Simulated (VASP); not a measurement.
Set up this calculation in VASP 6.6.1, as the native input.

| Quantity | Value |
| --- | --- |
| Task | single point |
| Functional | r2SCAN |
| Potentials or basis | VASP PAW PBE potentials, release 64 (Al, O) |
| Cutoff | 580 eV |
| k mesh | 2 × 2 × 1 |
| Occupations | methfessel-paxton, width 0.05 eV |
| Spin | no spin polarisation |
| Dipole correction | no |
| Further INCAR settings | ALGO = Normal; EDIFF = 1e-06; NBANDS = 35 |

Crystal: Al2O3.

```
Al O
1.0
     5.76865    0.00000    0.00000
    -1.44216    2.49790    0.00000
     0.00000    0.00000    9.33675
Al O
4 6
Direct
  0.00067 0.01552 0.14730
  0.99580 0.98100 0.85649
  0.50311 0.01694 0.14781
  0.50581 0.00063 0.84703
  0.17094 0.65504 0.22189
  0.32201 0.30939 0.00095
  0.16429 0.64450 0.78866
  0.65993 0.68126 0.21553
  0.83659 0.34524 0.99495
  0.67048 0.67414 0.78034
```

The input as run:

POSCAR

```
Al2O3
1.0
    5.7686499000      0.0000000000      0.0000000000
   -1.4421624700      2.4978986800      0.0000000000
    0.0000000000      0.0000000000      9.3367544600
Al O
4 6
Direct
    0.0006699586      0.0155230476      0.1473016138
   -0.0041980560     -0.0189951660      0.8564872338
    0.5031109009      0.0169354347      0.1478109986
    0.5058138379      0.0006337327      0.8470269871
    0.1709411936      0.6550377776      0.2218872745
    0.3220062386      0.3093876490      0.0009490450
    0.1642879540      0.6444965174      0.7886597031
    0.6599300638      0.6812606186      0.2155298191
    0.8365889667      0.3452397837     -0.0050502560
    0.6704780750      0.6741378317      0.7803400026
```

INCAR.step1

```
SYSTEM = Al2O3
ALGO = Normal ; EDIFF = 1E-5
ENCUT = 580 ; GGA = PE
GGA_COMPAT = .False. ; ISMEAR = 1
LASPH = .True. ; LCHARG = .False.
LREAL = .False. ; LWAVE = .True.
NBANDS = 35 ; NELM = 120
PREC = Accurate ; SIGMA = 0.05
```

INCAR.step2

```
SYSTEM = Al2O3
ALGO = Normal ; EDIFF = 1E-6
ENCUT = 580 ; GGA_COMPAT = .False.
ISIF = 2 ; ISMEAR = 1
ISTART = 1 ; LASPH = .True.
LCHARG = .False. ; LMIXTAU = .True.
LREAL = .False. ; LWAVE = .False.
METAGGA = R2SCAN ; NBANDS = 35
NELM = 120 ; PREC = Accurate
SIGMA = 0.05
```

KPOINTS

```
k-points
0
Gamma
  2 2 1
  0 0 0
```

Potentials or basis: VASP PAW PBE potentials, release 64 (Al, O).

Launch:

```console
$ cat potpaw_PBE.64/Al/POTCAR potpaw_PBE.64/O/POTCAR > POTCAR
$ cp INCAR.step1 INCAR
$ mpirun -np 1 vasp_std > vasp.out
$ cp INCAR.step2 INCAR
$ mpirun -np 1 vasp_std > vasp.out
```

It gave:

The pressure is -1.3 GPa, the largest force is 1.632 eV/Å and the band gap on the k mesh is 5.43 eV.

Caveat: the k points lie up to 1.09 Å⁻¹ apart; the PAW data sets were made with another functional, which shifts forces and pressure a little; an odd mesh through Γ misses points on the zone boundary, where band edges can lie.

It took 110 s on 1 thread of Intel(R) Xeon(R) Platinum 8488C (Sapphire Rapids), with other jobs on the host, peak memory 0.3 GiB.
